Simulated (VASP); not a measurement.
Ca4AlO:

```
Ca Al O
1.0
     4.49007    0.00000    0.00000
     0.00000    4.49007    0.00000
     0.00000    0.00000    8.97407
Ca Al O
4 1 1
Direct
  0.00000 0.00000 0.67812
  0.00000 0.00000 0.32188
  0.50000 0.00000 0.00000
  0.00000 0.50000 0.00000
  0.50000 0.50000 0.50000
  0.00000 0.00000 0.00000
```

The cell was generated, and may not be a known phase.

| Item | Value |
| --- | --- |
| Program | VASP 6.6.1 |
| Task | relaxation of cell and atoms |
| Functional | PBE |
| Potentials or basis | VASP PAW PBE potentials, release 64 (Ca_sv, Al, O) |
| Cutoff | 600 eV |
| k mesh | 8 × 8 × 4 |
| Occupations | gaussian, width 0.1 eV |
| Spin | no spin polarisation |

At the start: pressure 0.1 GPa; volume 30.15 Å³/atom.

How do energy, volume and symmetry change on relaxing?

Over 12 steps the energy falls by 2.5 meV/atom and the volume is 30.76 Å³/atom (+2.0 %); space group P4/mmm (No. 123, to 0.1 Å) before and after.

The path:
```csv
step,energy change (eV),largest force (eV/Å),pressure (GPa),volume (Å³)
1,0.0000,0.1194,0.05,180.92
2,-0.0073,0.0586,0.15,181.18
3,-0.0115,0.0542,0.36,181.66
4,-0.0118,0.0333,0.32,181.57
5,-0.0141,0.0447,0.02,183.78
6,-0.0141,0.0457,0.00,184.02
7,-0.0141,0.0482,-0.08,184.48
8,-0.0141,0.0466,-0.03,184.14
9,-0.0141,0.0462,-0.03,184.09
10,-0.0145,0.0376,-0.02,184.20
11,-0.0150,0.0115,0.00,184.52
12,-0.0150,0.0090,0.00,184.55
```

Final structure:
```yaml
crystal:
  lattice:
    - [4.46444, 0.00000, 0.00000]
    - [0.00000, 4.46444, 0.00000]
    - [0.00000, 0.00000, 9.25927]
  atoms:
    - { symbol: Ca, position: [0.00000, 0.00000, 0.67851] }
    - { symbol: Ca, position: [0.00000, 0.00000, 0.32149] }
    - { symbol: Ca, position: [0.50000, 0.00000, 0.00000] }
    - { symbol: Ca, position: [0.00000, 0.50000, 0.00000] }
    - { symbol: Al, position: [0.50000, 0.50000, 0.50000] }
    - { symbol: O, position: [0.00000, 0.00000, 0.00000] }
```

Time and hardware: the PBE cell relaxation behind this (6 atoms in its input) needed 33 min (wall time) on one MPI rank of Intel Xeon Platinum 8259CL (Skylake/Cascade Lake). The command was `mpirun -np 1 vasp_std > vasp.out`. The host was shared with other jobs, which can slow a run.
